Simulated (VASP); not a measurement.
# W in VASP: single point with PBE+D3(BJ)

Aim: the single point of W with PBE+D3(BJ).

Program: VASP 6.6.1. These are calculated values, not measurements. Logs are shortened: lines on timing, memory, paths and dates and some standing lists are left out, and cuts for length are marked.

## (1) The cell of the first run

The cell holds a slab with vacuum, 4 atoms: a = 3.194 Å, b = 3.194 Å, c = 25.858 Å, α = 90.00°, β = 90.00°, γ = 90.00°.

## (2) Single point, PBE+D3(BJ)

Contents of INCAR:

```
PREC = Accurate
ENCUT = 400
EDIFF = 1E-6
ISMEAR = 1
SIGMA = 0.1
LREAL = F
LASPH = T
NELM = 120
ALGO = Normal
ISIF = 2
LWAVE = F
LCHARG = F
LDIPOL = T
IDIPOL = 3
DIPOL = 0.5 0.5 0.659
GGA = PE
IVDW = 12
NBANDS = 36
GGA_COMPAT = F
NELMDL = -8
```

Contents of KPOINTS:

```
regular mesh
0
Gamma
  10 10 1
```

Contents of POSCAR:

```
W
1.0
    3.1939818666      0.0000000000      0.0000000000
    0.0000000000      3.1939818666      0.0000000000
    0.0000000000      0.0000000000     25.8576590166
W
4
Direct
    0.0000000000      0.0000000000      0.5718873376
    0.5000000000      0.5000000000      0.6273185039
    1.0000000000      0.0000000000      0.6924473302
    0.5000000000      0.5000000000      0.7451825138
```

Potentials or basis: VASP PAW PBE potentials, release 64 (W_sv).

Launch:

```sh
> cat potpaw_PBE.64/W_sv/POTCAR > POTCAR
> mpirun -np 1 vasp_std > vasp.out
```

OUTCAR:

```text
PREC = Accurate
   ENCUT = 400
   EDIFF = 1E-6
   ISMEAR = 1
   LREAL = F
   LASPH = T
   NELM = 120
   ISIF = 2
   GGA = PE
   IVDW = 12
   NELMDL = -8
 IVDW          = 12

 ion  position               nearest neighbor table
   1  0.000  0.000  0.572-   2 2.67   2 2.67   2 2.67   2 2.67   3 3.12
   2  0.500  0.500  0.627-   1 2.67   1 2.67   1 2.67   1 2.67   3 2.82   3 2.82   3 2.82   3 2.82
                             4 3.05
   3  0.000  0.000  0.692-   4 2.64   4 2.64   4 2.64   4 2.64   2 2.82   2 2.82   2 2.82   2 2.82
                             1 3.12
   4  0.500  0.500  0.745-   3 2.64   3 2.64   3 2.64   3 2.64   2 3.05

  LATTYP: Found a simple tetragonal cell.
 ALAT       =     3.1939818666
 C/A-ratio  =     8.0957438384

  Lattice vectors:

 A1 = (   3.1939818666,   0.0000000000,   0.0000000000)
 A2 = (   0.0000000000,   3.1939818666,   0.0000000000)
 A3 = (   0.0000000000,   0.0000000000,  25.8576590166)

Analysis of symmetry for initial positions (statically):
=====================================================================
 Subroutine PRICEL returns:
 Original cell was already a primitive cell.

 Routine SETGRP: Setting up the symmetry group for a
 simple tetragonal supercell.

 Subroutine GETGRP returns: Found  8 space group operations
 (whereof  8 operations were pure point group operations)
 out of a pool of 16 trial point group operations.

The static configuration has the point symmetry C_4v.

Analysis of symmetry for dynamics (positions and initial velocities):
=====================================================================
 Subroutine PRICEL returns:
 Original cell was already a primitive cell.

 Routine SETGRP: Setting up the symmetry group for a
 simple tetragonal supercell.

 Subroutine GETGRP returns: Found  8 space group operations
 (whereof  8 operations were pure point group operations)
 out of a pool of 16 trial point group operations.

The dynamic configuration has the point symmetry C_4v.

 Subroutine INISYM returns: Found  8 space group operations
 (whereof  8 operations are pure point group operations),
 and found     1 'primitive' translations

----------------------------------------------------------------------------------------

                                     Primitive cell

  volume of cell :     263.7874

  direct lattice vectors                    reciprocal lattice vectors
     3.193981867  0.000000000  0.000000000     0.313088816  0.000000000  0.000000000
     0.000000000  3.193981867  0.000000000     0.000000000  0.313088816  0.000000000
     0.000000000  0.000000000 25.857659017     0.000000000  0.000000000  0.038673261

  length of vectors
     3.193981867  3.193981867 25.857659017     0.313088816  0.313088816  0.038673261

  position of ions in fractional coordinates (direct lattice)
     0.000000000  0.000000000  0.571887338
     0.500000000  0.500000000  0.627318504
     0.000000000  0.000000000  0.692447330
     0.500000000  0.500000000  0.745182514

  ion indices of the primitive-cell ions
   primitive index   ion index
                 1           1
                 2           2
                 3           3
                 4           4

----------------------------------------------------------------------------------------

 KPOINTS: regular mesh

Automatic generation of k-mesh.
 Grid dimensions read from file:
 generate k-points for:   10   10    1

 Generating k-lattice:

  Cartesian coordinates                     Fractional coordinates (reciprocal lattice)
     0.031308882  0.000000000  0.000000000     0.100000000  0.000000000  0.000000000
     0.000000000  0.031308882  0.000000000     0.000000000  0.100000000  0.000000000
     0.000000000  0.000000000  0.038673261     0.000000000  0.000000000  1.000000000

  Length of vectors
     0.031308882  0.031308882  0.038673261

  Shift w.r.t. Gamma in fractional coordinates (k-lattice)
     0.000000000  0.000000000  0.000000000

 Subroutine IBZKPT returns following result:
 ===========================================

 Found     21 irreducible k-points:

 Following reciprocal coordinates:
            Coordinates               Weight
  0.000000  0.000000  0.000000      1.000000
  0.100000  0.000000  0.000000      4.000000
  0.200000  0.000000  0.000000      4.000000
  0.300000  0.000000  0.000000      4.000000
  0.400000  0.000000  0.000000      4.000000
  0.500000  0.000000  0.000000      2.000000
[... 13 lines left out ...]
  0.500000  0.400000  0.000000      4.000000
  0.500000  0.500000  0.000000      1.000000
   k-points           NKPTS =     21   k-points in BZ     NKDIM =     21   number of bands    NBANDS=     36
   number of dos      NEDOS =    301   number of ions     NIONS =      4
   total plane-waves  NPLWV = 103680
   dimension x,y,z NGX =    24 NGY =   24 NGZ =  180
   dimension x,y,z NGXF=    48 NGYF=   48 NGZF=  360
   ions per type =               4
   NGX,Y,Z   is equivalent  to a cutoff of  12.49, 12.49, 11.57 a.u.
   NGXF,Y,Z  is equivalent  to a cutoff of  24.98, 24.98, 23.15 a.u.
 SYSTEM =  unknown system
   PREC   = accura    normal or accurate (medium, high low for compatibility)
   ISTART =      0    job   : 0-new  1-cont  2-samecut
   ICHARG =      2    charge: 1-file 2-atom 10-const
   ISPIN  =      1    spin polarized calculation?
   LNONCOLLINEAR =      F non collinear calculations
   LSORBIT =      F    spin-orbit coupling
   LASPH  =      T    aspherical Exc in radial PAW
   ENCUT  =  400.0 eV  29.40 Ry    5.42 a.u.   5.21  5.21 42.17*2*pi/ulx,y,z
   NELM   =    120;   NELMIN=  2; NELMDL= -8     # of ELM steps
   EDIFF  = 0.1E-05   stopping-criterion for ELM
   LREAL  =      F    real-space projection
   EDIFFG = 0.1E-04   stopping-criterion for IOM
   NSW    =      0    number of steps for IOM
   IBRION =     -1    ionic relax: 0-MD 1-quasi-New 2-CG
   NFREE  =      0    steps in history (QN), initial steepest desc. (CG)
   ISIF   =      2    stress and relaxation
   ISYM   =      2    0-nonsym 1-usesym 2-fastsym
   POTIM  = 0.5000    time-step for ionic-motion
   TEBEG  =    0.0;   TEEND  =   0.0 temperature during run
   PSTRESS=    0.0 pullay stress
   NELECT =      56.0000    total number of electrons
   NUPDOWN=      -1.0000    fix difference up-down
   EMIN   =  10.00;   EMAX   =-10.00  energy-range for DOS
   EFERMI =   0.00;   METHOD = LEGACY
   ISMEAR =     1;   SIGMA  =   0.10  broadening in eV -4-tet -1-fermi 0-gaus
   EFERMI_NEDOS =   21; number of points for ismear=-14 and -15
   IALGO  =     38    algorithm
   IMIX   =      4    mixing-type and parameters
     AMIX     =   0.40;   BMIX     =  1.00
     AMIX_MAG =   1.60;   BMIX_MAG =  1.00
  volume/ion in A,a.u.               =      65.95       445.03
  Fermi-wavevector in a.u.,A,eV,Ry     =   0.976606  1.845518 12.976688  0.953760
  Thomas-Fermi vector in A             =   2.107238
   LORBIT       =      0    0 simple, 1 ext, 2 COOP (PROOUT), +10 PAW based schemes
   GGA     = PE    functional components
   LHFCALC =     F    Hartree Fock is set to
   AEXX    =    0.0000 exact exchange contribution
   IVDW    =    12    specifies the selected vdW correction
   LEPSILON=     F    determine dielectric tensor
   LRPA    =     F    only Hartree local field effects (RPA)
 non-spin polarized calculation
 Methfessel and Paxton  Order N= 1 SIGMA  =   0.10
  energy-cutoff  :      400.00
  volume of cell :      263.79
 maximum number of plane-waves:      4829
 NGX is ok and might be reduce to    24

 dipolmoment           0.000000      0.000000     -0.001263 electrons x Angstroem

 number of electron      55.9999991 magnetization

 dipolmoment           0.000000      0.000000      0.001691 electrons x Angstroem

 Free energy of the ion-electron system (eV)
  ---------------------------------------------------
  ext. energy  EPLUGINS =         0.00000000
  ---------------------------------------------------
  free energy    TOTEN  =       -46.73323700 eV

  energy without entropy =      -46.72597015  energy(sigma->0) =      -46.73081472

 E-fermi :  -0.3335     XC(G=0):  -4.2026

 val. band max:       -0.3387810661   @ k =   0.4000   0.2000   0.0000
 cond. band min:      -0.3175673354   @ k =   0.4000   0.1000   0.0000
 fundamental gap:      0.0212137307
 Fermi energy:        -0.3335257200

 k-point     1 :       0.0000    0.0000    0.0000
  band No.  band energies     occupation
      1     -74.2012      2.00000
      2     -74.1297      2.00000
      3     -74.0171      2.00000
      4     -73.9378      2.00000
      5     -38.6359      2.00000
      6     -38.6359      2.00000
[... 28 lines left out ...]
     35       2.4033      0.00000
     36       3.2101      0.00000

 k-point     2 :       0.1000    0.0000    0.0000
  band No.  band energies     occupation
      1     -74.1957      2.00000
      2     -74.1259      2.00000
      3     -74.0200      2.00000
      4     -73.9415      2.00000
      5     -38.7104      2.00000
      6     -38.6331      2.00000
[... 28 lines left out ...]
     35       2.1396      0.00000
     36       2.5509      0.00000

 k-point     3 :       0.2000    0.0000    0.0000
  band No.  band energies     occupation
      1     -74.1802      2.00000
      2     -74.1149      2.00000
      3     -74.0284      2.00000
      4     -73.9521      2.00000
      5     -38.8035      2.00000
      6     -38.7300      2.00000
[... 28 lines left out ...]
     35       2.4077      0.00000
     36       2.4623      0.00000
[... 625 lines left out ...]
 k-point    20 :       0.5000    0.4000    0.0000
  band No.  band energies     occupation
      1     -74.1106      2.00000
      2     -74.0718      2.00000
      3     -74.0609      2.00000
      4     -73.9844      2.00000
      5     -38.9597      2.00000
      6     -38.9561      2.00000
[... 28 lines left out ...]
     35       3.1103      0.00000
     36       3.1263      0.00000

 k-point    21 :       0.5000    0.5000    0.0000
  band No.  band energies     occupation
      1     -74.1098      2.00000
      2     -74.0710      2.00000
      3     -74.0601      2.00000
      4     -73.9837      2.00000
      5     -38.9837      2.00000
      6     -38.9837      2.00000
[... 28 lines left out ...]
     35       2.9707      0.00000
     36       2.9822      0.00000

------------------------ aborting loop because EDIFF is reached ----------------------------------------

 vacuum level on the upper side and lower side of the slab       (xc-potential included)         0.011        -0.018

 Edisp (eV)   -1.65805

 E8    (eV) :    -0.8911

  FORCE on cell =-STRESS in cart. coord.  units (eV):
  Direction    XX          YY          ZZ          XY          YZ          ZX
  --------------------------------------------------------------------------------------
  -------------------------------------------------------------------------------------
  Total      -5.47133    -5.47133    -1.51617     0.00000     0.00000     0.00000
  in kB     -33.23144   -33.23144    -9.20884     0.00000     0.00000     0.00000
  external pressure =      -25.22 kB  Pullay stress =        0.00 kB

 VOLUME and BASIS-vectors are now :
 -----------------------------------------------------------------------------
  energy-cutoff  :      400.00
  volume of cell :      263.79
      direct lattice vectors                 reciprocal lattice vectors
     3.193981867  0.000000000  0.000000000     0.313088816  0.000000000  0.000000000
     0.000000000  3.193981867  0.000000000     0.000000000  0.313088816  0.000000000
     0.000000000  0.000000000 25.857659017     0.000000000  0.000000000  0.038673261

 POSITION                                       TOTAL-FORCE (eV/Angst)
 -----------------------------------------------------------------------------------
      0.00000      0.00000     14.78767         0.000000     -0.000000      0.995805
      1.59699      1.59699     16.22099         0.000000      0.000000     -1.104939
      0.00000      0.00000     17.90507         0.000000     -0.000000      0.268333
      1.59699      1.59699     19.26868         0.000000      0.000000     -0.159199
 -----------------------------------------------------------------------------------
    total drift:                                0.000000     -0.000000     -0.000203

  FREE ENERGIE OF THE ION-ELECTRON SYSTEM (eV)
  ---------------------------------------------------
  free  energy   TOTEN  =       -48.3912867057 eV

  energy  without entropy=      -48.3840198561  energy(sigma->0) =      -48.38886442

 vacuum level on the upper side and lower side of the slab         3.759         3.729
```

Run time: 4.5 min. Hardware: 1 thread of Intel Xeon (Emerald Rapids), shared host; peak memory 0.36 GiB.

What came out:

| Property | Result |
| --- | --- |
| Free energy | -48.3913 eV |
| Largest force | 1.105 eV/Å |
| Band gap on the k mesh | zero (bands 28 and 29 overlap by 1.74 eV) |
| Dispersion energy per atom | -0.415 eV |

Forces in eV/Å, atoms in the order of the input:
```
W    0.000  0.000  0.996
W    0.000  0.000 -1.105
W    0.000  0.000  0.268
W    0.000  0.000 -0.159
```

Levels at points of the mesh, in eV from the Fermi level:
| k point | band 24 | band 25 | band 26 | band 27 | band 28 | band 29 | band 30 | band 31 | band 32 | band 33 |
| --- | --- | --- | --- | --- | --- | --- | --- | --- | --- | --- |
| (0.00, 0.00, 0.00) | -0.74 | -0.74 | -0.32 | -0.30 | -0.19 | -0.19 | -0.08 | 0.35 | 1.04 | 1.04 |
| (0.50, 0.00, 0.00) | -2.46 | -0.93 | -0.87 | -0.36 | -0.33 | 0.88 | 1.14 | 1.76 | 1.91 | 2.75 |
| (0.50, 0.50, 0.00) | -2.29 | -1.36 | -1.36 | 1.45 | 1.45 | 1.86 | 1.92 | 2.51 | 2.51 | 2.74 |

Caveat: spin-orbit coupling is left out, which moves the levels of the heavy elements.

The gap in the log of VASP goes by the Fermi energy; the results here count the filled bands.